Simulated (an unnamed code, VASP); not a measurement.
# Two plane-wave programs on HfB2

```
Hf B
1.0
     3.14000    0.00000    0.00000
    -1.57000    2.71932    0.00000
     0.00000    0.00000    3.48000
Hf B
1 2
Direct
  0.00000 0.00000 0.00000
  0.33333 0.66667 0.50000
  0.66667 0.33333 0.50000
```

Alike in both runs: task relaxation of cell and atoms; functional PBE; k mesh 18 × 18 × 14; occupations gaussian, width 0.1 eV; no spin polarisation.

|  | VASP | unnamed code |
| --- | --- | --- |
| version | VASP 6.6.1 | unnamed code |
| potentials or method | VASP PAW PBE potentials, release 64 (Hf_pv, B) | scalar-relativistic, plane waves, PAW |
| plane-wave cutoff (eV) | 600 | 420 |
| valence electrons in the cell | 16 | 32 |

The unnamed code gave:

| Quantity | Value |
| --- | --- |
| gap on the k mesh at the Fermi level, each at its own relaxed structure (eV) | none |
| relaxed volume (Å³/atom) | 9.96 |
| relaxed length of the cell vector where the two differ most in proportion (Å) | 3.146 |

Estimate VASP's values.

gap on the k mesh at the Fermi level, each at its own relaxed structure (eV): none; relaxed volume (Å³/atom): 9.94; relaxed length of the cell vector where the two differ most in proportion (Å): 3.144.

A gap of «none» marks a metal or a gap that the smearing closes. VASP's potentials hold 16 valence electrons a cell and the unnamed code's 32, so a difference there can come from the potentials and not from the codes.

Neither program's run includes spin-orbit coupling.

Run times:

|  | VASP | unnamed code |
| --- | --- | --- |
| wall time | not given | 51 s |
| run on | 1 core | 1 thread |
| processor | Intel Xeon Platinum 8488C (Sapphire Rapids) | Arm Neoverse V1 |
| launch command | `mpirun -np 1 vasp_std > vasp.out` | `dft run input.yaml --threads 1 --pin off --max-ram 2560MiB --backend cpu --events-out ev --progress --plain --runs-dir out` |

Each run was timed once on a host shared with other jobs, which can slow it. The unnamed code's time covers its whole relaxation, of 5 steps. The unnamed code was a development build.
